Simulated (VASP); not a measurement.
Wanted: the native input for a VASP 6.6.1 run.

| Quantity | Value |
| --- | --- |
| Task | single point |
| Functional | HSE06 |
| Potentials or basis | VASP PAW PBE potentials, release 64 (Ga_d, P) |
| Cutoff | 520 eV |
| k mesh | 6 × 6 × 6 |
| Occupations | gaussian, width 0.01 eV |
| Spin | no spin polarisation |
| Dipole correction | no |
| Grid for exact exchange (PRECFOCK) | Normal |
| Further INCAR settings | ALGO = Normal; EDIFF = 1e-06; NBANDS = 16 |
| Share of exact exchange | 0.25 |
| Screening parameter | 0.2079 1/Å |

The system is GaP.

```xyz
2
Lattice="0.0000 2.7254 2.6436 2.7254 0.0000 2.6436 2.7254 2.7254 0.0000" Properties=species:S:1:pos:R:3 pbc="T T T"
Ga    0.0000    0.0000    0.0000
P     1.3627    1.3627    1.3218
```

This cell differs from its parent crystal: uniaxial z strain -3.0%.

The input as run:

POSCAR

```
GaP
1.0
    0.0000000000      2.7253992874      2.6436373088
    2.7253992874      0.0000000000      2.6436373088
    2.7253992874      2.7253992874      0.0000000000
Ga P
1 1
Direct
    0.0000000000      0.0000000000      0.0000000000
    0.2500000000      0.2500000000      0.2500000000
```

INCAR.step1

```
ALGO = Normal ; EDIFF = 1E-5
ENCUT = 520 ; GGA = PE
ISIF = 2 ; ISMEAR = 0
LASPH = T ; LREAL = F
LWAVE = T ; NBANDS = 16
NELM = 80 ; PREC = Accurate
SIGMA = 0.01
```

INCAR.step2

```
ALGO = Normal ; EDIFF = 1E-6
ENCUT = 520 ; GGA = PE
HFSCREEN = 0.2079 ; ISIF = 2
ISMEAR = 0 ; ISTART = 1
LASPH = T ; LCHARG = T
LELF = T ; LHFCALC = T
LREAL = F ; LVHAR = T
LWAVE = F ; NBANDS = 16
NELM = 80 ; PREC = Accurate
PRECFOCK = Normal ; SIGMA = 0.01
```

KPOINTS

```
k-points
0
Gamma
  6 6 6
```

Potentials or basis: VASP PAW PBE potentials, release 64 (Ga_d, P).

Launch:

```sh
$ cat potpaw_PBE.64/Ga_d/POTCAR potpaw_PBE.64/P/POTCAR > POTCAR
$ cp INCAR.step1 INCAR
$ mpirun -np 1 vasp_std > vasp.out
$ cp INCAR.step2 INCAR
$ mpirun -np 1 vasp_std > vasp.out
```

Results of the run:

* Pressure: 3.4 GPa
* Band gap on the k mesh: 1.97 eV (least direct gap 2.95 eV)

Caveat: the cell differs from its parent crystal (uniaxial z strain -3.0%); the cell stands under pressure; the PAW data sets were made with another functional, which shifts forces and pressure a little.

Wall time 2.4 h on 1 thread of Oxide Virtual Turin-like Processor (shared host), peak memory 0.27 GiB.
